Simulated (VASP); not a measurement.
# Ti5Si2Te in VASP: single point with PBE

Aim: the single point of Ti5Si2Te with PBE.

All numbers are computed with VASP 6.6.1; they aren't measurements. Logs are shortened: lines on timing, memory, paths and dates and some standing lists are left out, and cuts for length are marked.

### Step 1. The cell of the first run

The typed cell holds 8 atoms: a = 5.183 Å, b = 5.183 Å, c = 7.425 Å, α = 90.00°, β = 90.00°, γ = 120.00°.

The cell was generated, and may not be a known phase.

### Step 2. Single point, PBE

Input file INCAR:

```
PREC     = Accurate       # precision mode
ENCUT    = 500            # plane-wave cutoff, eV
EDIFF    = 1E-6           # SCF threshold, eV
ISMEAR   = 0              # smearing method
SIGMA    = 0.2            # smearing width, eV
LREAL    = F              # projectors in reciprocal space
LASPH    = T              # aspherical terms in the spheres
NELM     = 120            # most SCF steps
ALGO     = Normal         # electronic algorithm
ISIF     = 2              # what is computed and relaxed
LWAVE    = F              # write WAVECAR
LCHARG   = F              # write CHGCAR
GGA      = PE             # functional
NBANDS   = 47             # bands
GGA_COMPAT= F
```

Input file KPOINTS:

```
Automatic mesh
0
Gamma
  4 4 2
```

Input file POSCAR:

```
Ti5Si2Te
1.0
    5.1826671396      0.0000000034      0.0000000000
   -2.5913335727      4.4883214006      0.0000000000
    0.0000000000      0.0000000000      7.4247473210
Ti Si Te
5 2 1
Direct
    0.3333333333      0.6666666667      0.0000000000
    0.6666666667      0.3333333333      0.0000000000
    0.4999648022      0.0000000000      0.5000000000
    0.0000000000      0.4999648022      0.5000000000
    0.5000351978      0.5000351978      0.5000000000
    0.0000000000      0.0000000000      0.8505130292
    0.0000000000      0.0000000000      0.1494869708
    0.0000000000      0.0000000000      0.5000000000
```

Potentials or basis: VASP PAW PBE potentials, release 64 (Ti_sv, Si, Te).

On the command line:

```bash
cat potpaw_PBE.64/Ti_sv/POTCAR potpaw_PBE.64/Si/POTCAR potpaw_PBE.64/Te/POTCAR > POTCAR
mpirun -np 1 vasp_std > vasp.out
```

OUTCAR:

```text
PREC = Accurate
   ENCUT = 500
   EDIFF = 1E-6
   ISMEAR = 0
   LREAL = F
   LASPH = T
   NELM = 120
   ISIF = 2
   GGA = PE

 ion  position               nearest neighbor table
   1  0.333  0.667  0.000-
   2  0.667  0.333  0.000-
   3  0.500  0.000  0.500-   8 2.59   5 2.59   5 2.59   4 2.59   4 2.59   8 2.59
   4  0.000  0.500  0.500-   8 2.59   5 2.59   5 2.59   3 2.59   3 2.59   8 2.59
   5  0.500  0.500  0.500-   8 2.59   4 2.59   4 2.59   3 2.59   3 2.59   8 2.59
   6  0.000  0.000  0.851-   7 2.22   8 2.60
   7  0.000  0.000  0.149-   6 2.22   8 2.60
   8  0.000  0.000  0.500-   3 2.59   4 2.59   5 2.59   3 2.59   4 2.59   5 2.59   6 2.60   7 2.60

  LATTYP: Found a hexagonal cell.
 ALAT       =     5.1826671396
 C/A-ratio  =     1.4326112639

  Lattice vectors:

 A1 = (   5.1826671396,   0.0000000034,   0.0000000000)
 A2 = (  -2.5913335727,   4.4883214006,   0.0000000000)
 A3 = (   0.0000000000,   0.0000000000,   7.4247473210)

Analysis of symmetry for initial positions (statically):
=====================================================================
 Subroutine PRICEL returns:
 Original cell was already a primitive cell.

 Routine SETGRP: Setting up the symmetry group for a
 hexagonal supercell.

 Subroutine GETGRP returns: Found 12 space group operations
 (whereof 12 operations were pure point group operations)
 out of a pool of 24 trial point group operations.

The static configuration has the point symmetry D_3h.

Analysis of symmetry for dynamics (positions and initial velocities):
=====================================================================
 Subroutine PRICEL returns:
 Original cell was already a primitive cell.

 Routine SETGRP: Setting up the symmetry group for a
 hexagonal supercell.

 Subroutine GETGRP returns: Found 12 space group operations
 (whereof 12 operations were pure point group operations)
 out of a pool of 24 trial point group operations.

The dynamic configuration has the point symmetry D_3h.

 Subroutine INISYM returns: Found 12 space group operations
 (whereof 12 operations are pure point group operations),
 and found     1 'primitive' translations

----------------------------------------------------------------------------------------

                                     Primitive cell

  volume of cell :     172.7106

  direct lattice vectors                    reciprocal lattice vectors
     5.182667140  0.000000003  0.000000000     0.192950844  0.111400222  0.000000000
    -2.591333573  4.488321401  0.000000000    -0.000000000  0.222800444  0.000000000
     0.000000000  0.000000000  7.424747321     0.000000000  0.000000000  0.134684718

  length of vectors
     5.182667140  5.182667140  7.424747321     0.222800444  0.222800444  0.134684718

  position of ions in fractional coordinates (direct lattice)
     0.333333333  0.666666667  0.000000000
     0.666666667  0.333333333  0.000000000
     0.499964802  0.000000000  0.500000000
     0.000000000  0.499964802  0.500000000
     0.500035198  0.500035198  0.500000000
     0.000000000  0.000000000  0.850513029
     0.000000000  0.000000000  0.149486971
     0.000000000  0.000000000  0.500000000

  ion indices of the primitive-cell ions
   primitive index   ion index
                 1           1
                 2           2
                 3           3
                 4           4
                 5           5
                 6           6
                 7           7
                 8           8

----------------------------------------------------------------------------------------

 KPOINTS: Automatic mesh

Automatic generation of k-mesh.
 Grid dimensions read from file:
 generate k-points for:    4    4    2

 Generating k-lattice:

  Cartesian coordinates                     Fractional coordinates (reciprocal lattice)
     0.048237711  0.027850055  0.000000000     0.250000000  0.000000000  0.000000000
    -0.000000000  0.055700111  0.000000000     0.000000000  0.250000000  0.000000000
     0.000000000  0.000000000  0.067342359     0.000000000  0.000000000  0.500000000

  Length of vectors
     0.055700111  0.055700111  0.067342359

  Shift w.r.t. Gamma in fractional coordinates (k-lattice)
     0.000000000  0.000000000  0.000000000

 Subroutine IBZKPT returns following result:
 ===========================================

 Found      8 irreducible k-points:

 Following reciprocal coordinates:
            Coordinates               Weight
  0.000000  0.000000  0.000000      1.000000
  0.250000  0.000000  0.000000      6.000000
  0.500000  0.000000  0.000000      3.000000
  0.250000  0.250000  0.000000      6.000000
  0.000000  0.000000  0.500000      1.000000
  0.250000  0.000000  0.500000      6.000000
  0.500000  0.000000  0.500000      3.000000
  0.250000  0.250000  0.500000      6.000000
   k-points           NKPTS =      8   k-points in BZ     NKDIM =      8   number of bands    NBANDS=     47
   number of dos      NEDOS =    301   number of ions     NIONS =      8
   total plane-waves  NPLWV =  86400
   dimension x,y,z NGX =    40 NGY =   40 NGZ =   54
   dimension x,y,z NGXF=    80 NGYF=   80 NGZF=  108
   ions per type =               5   2   1
   NGX,Y,Z   is equivalent  to a cutoff of  12.83, 12.83, 12.09 a.u.
   NGXF,Y,Z  is equivalent  to a cutoff of  25.66, 25.66, 24.18 a.u.
 SYSTEM =  unknown system
   PREC   = accura    normal or accurate (medium, high low for compatibility)
   ISTART =      0    job   : 0-new  1-cont  2-samecut
   ICHARG =      2    charge: 1-file 2-atom 10-const
   ISPIN  =      1    spin polarized calculation?
   LNONCOLLINEAR =      F non collinear calculations
   LSORBIT =      F    spin-orbit coupling
   LASPH  =      T    aspherical Exc in radial PAW
   ENCUT  =  500.0 eV  36.75 Ry    6.06 a.u.   9.45  9.45 13.54*2*pi/ulx,y,z
   NELM   =    120;   NELMIN=  2; NELMDL= -5     # of ELM steps
   EDIFF  = 0.1E-05   stopping-criterion for ELM
   LREAL  =      F    real-space projection
   EDIFFG = 0.1E-04   stopping-criterion for IOM
   NSW    =      0    number of steps for IOM
   IBRION =     -1    ionic relax: 0-MD 1-quasi-New 2-CG
   NFREE  =      0    steps in history (QN), initial steepest desc. (CG)
   ISIF   =      2    stress and relaxation
   ISYM   =      2    0-nonsym 1-usesym 2-fastsym
   POTIM  = 0.5000    time-step for ionic-motion
   TEBEG  =    0.0;   TEEND  =   0.0 temperature during run
   PSTRESS=    0.0 pullay stress
   NELECT =      74.0000    total number of electrons
   NUPDOWN=      -1.0000    fix difference up-down
   EMIN   =  10.00;   EMAX   =-10.00  energy-range for DOS
   EFERMI =   0.00;   METHOD = LEGACY
   ISMEAR =     0;   SIGMA  =   0.20  broadening in eV -4-tet -1-fermi 0-gaus
   EFERMI_NEDOS =   21; number of points for ismear=-14 and -15
   IALGO  =     38    algorithm
   IMIX   =      4    mixing-type and parameters
     AMIX     =   0.40;   BMIX     =  1.00
     AMIX_MAG =   1.60;   BMIX_MAG =  1.00
  volume/ion in A,a.u.               =      21.59       145.69
  Fermi-wavevector in a.u.,A,eV,Ry     =   1.234182  2.332265 20.724454  1.523204
  Thomas-Fermi vector in A             =   2.368882
   LORBIT       =      0    0 simple, 1 ext, 2 COOP (PROOUT), +10 PAW based schemes
   GGA     = PE    functional components
   LHFCALC =     F    Hartree Fock is set to
   AEXX    =    0.0000 exact exchange contribution
   IVDW    =     0    specifies the selected vdW correction
   LEPSILON=     F    determine dielectric tensor
   LRPA    =     F    only Hartree local field effects (RPA)
 non-spin polarized calculation
 Gauss-broadening in eV      SIGMA  =   0.20
  energy-cutoff  :      500.00
  volume of cell :      172.71
 maximum number of plane-waves:      4455
 NGX is ok and might be reduce to    40

 number of electron      74.0000010 magnetization

 Free energy of the ion-electron system (eV)
  ---------------------------------------------------
  ext. energy  EPLUGINS =         0.00000000
  ---------------------------------------------------
  free energy    TOTEN  =       -46.96349236 eV

  energy without entropy =      -46.72686389  energy(sigma->0) =      -46.84517813

 E-fermi :   6.8489     XC(G=0): -10.1636

 val. band max:        6.8251954202   @ k =   0.0000   0.0000   0.5000
 cond. band min:       6.8524592241   @ k =   0.2500   0.0000   0.0000
 fundamental gap:      0.0272638039
 Fermi energy:         6.8489340363

 k-point     1 :       0.0000    0.0000    0.0000
  band No.  band energies     occupation
      1     -50.5182      2.00000
      2     -50.4768      2.00000
      3     -49.9359      2.00000
      4     -49.7132      2.00000
      5     -49.7132      2.00000
      6     -26.9283      2.00000
[... 39 lines left out ...]
     46       8.4203      0.00000
     47       8.4205      0.00000

 k-point     2 :       0.2500    0.0000    0.0000
  band No.  band energies     occupation
      1     -50.5129      2.00000
      2     -50.4821      2.00000
      3     -49.9082      2.00000
      4     -49.7422      2.00000
      5     -49.7136      2.00000
      6     -26.9233      2.00000
[... 39 lines left out ...]
     46       8.4538      0.00000
     47       8.5659      0.00000

 k-point     3 :       0.5000    0.0000    0.0000
  band No.  band energies     occupation
      1     -50.5044      2.00000
      2     -50.4906      2.00000
      3     -49.8629      2.00000
      4     -49.7887      2.00000
      5     -49.7141      2.00000
      6     -26.9151      2.00000
[... 239 lines left out ...]
     46       8.1205      0.00000
     47       8.3775      0.00000

 k-point     8 :       0.2500    0.2500    0.5000
  band No.  band energies     occupation
      1     -50.5044      2.00000
      2     -50.4906      2.00000
      3     -49.8629      2.00000
      4     -49.7887      2.00000
      5     -49.7141      2.00000
      6     -26.9150      2.00000
[... 39 lines left out ...]
     46       8.0688      0.00000
     47       8.4823      0.00000

------------------------ aborting loop because EDIFF is reached ----------------------------------------

  FORCE on cell =-STRESS in cart. coord.  units (eV):
  Direction    XX          YY          ZZ          XY          YZ          ZX
  --------------------------------------------------------------------------------------
  -------------------------------------------------------------------------------------
  Total        0.3628290      0.3628290      0.0666857      0.0000000      0.0000000      0.0000000
  in kB        3.3658411      3.3658411      0.6186205      0.0000000      0.0000000      0.0000000
  external PRESSURE =       2.4501009 kB  Pullay stress =       0.0000000 kB

 VOLUME and BASIS-vectors are now :
 -----------------------------------------------------------------------------
  energy-cutoff  :      500.00
  volume of cell :      172.71
      direct lattice vectors                 reciprocal lattice vectors
     5.182667140  0.000000003  0.000000000     0.192950844  0.111400222  0.000000000
    -2.591333573  4.488321401  0.000000000    -0.000000000  0.222800444  0.000000000
     0.000000000  0.000000000  7.424747321     0.000000000  0.000000000  0.134684718

 POSITION                                       TOTAL-FORCE (eV/Angst)
 -----------------------------------------------------------------------------------
     -0.00000      2.99221      0.00000         0.000000     -0.000000      0.000000
      2.59133      1.49611      0.00000         0.000000     -0.000000      0.000000
      2.59115      0.00000      3.71237         0.004104      0.000000      0.000000
     -1.29558      2.24400      3.71237        -0.002052      0.003554     -0.000000
      1.29576      2.24432      3.71237        -0.002052     -0.003554      0.000000
      0.00000      0.00000      6.31484         0.000000     -0.000000      0.023646
      0.00000      0.00000      1.10990         0.000000     -0.000000     -0.023646
      0.00000      0.00000      3.71237         0.000000     -0.000000      0.000000
 -----------------------------------------------------------------------------------
    total drift:                               -0.000000     -0.000000      0.000000

  FREE ENERGIE OF THE ION-ELECTRON SYSTEM (eV)
  ---------------------------------------------------
  free  energy   TOTEN  =       -46.9634923593 eV

  energy  without entropy=      -46.7268638938  energy(sigma->0) =      -46.84517813
```

Run time: 1.7 min. Hardware: 1 thread of Intel Xeon 8481C, shared host; peak memory 0.3 GiB.

What came out:

- Free energy: -46.9635 eV
- Pressure: 0.2 GPa
- Largest force: 0.024 eV/Å
- Band gap on the k mesh: zero (bands 37 and 38 overlap by 0.14 eV)

Forces on the atoms (eV/Å):
```
Ti   0.000  0.000  0.000
Ti   0.000  0.000  0.000
Ti   0.004  0.000  0.000
Ti  -0.002  0.004  0.000
Ti  -0.002 -0.004  0.000
Si   0.000  0.000  0.024
Si   0.000  0.000 -0.024
Te   0.000  0.000  0.000
```

Stress tensor (GPa, compression positive):
```
0.34 0.00 0.00
0.00 0.34 0.00
0.00 0.00 0.06
```

Caveat: the k points lie up to 0.42 Å⁻¹ apart; spin-orbit coupling is left out, which moves the levels of the heavy elements.

The gap in the log of VASP goes by the Fermi energy; the results here count the filled bands.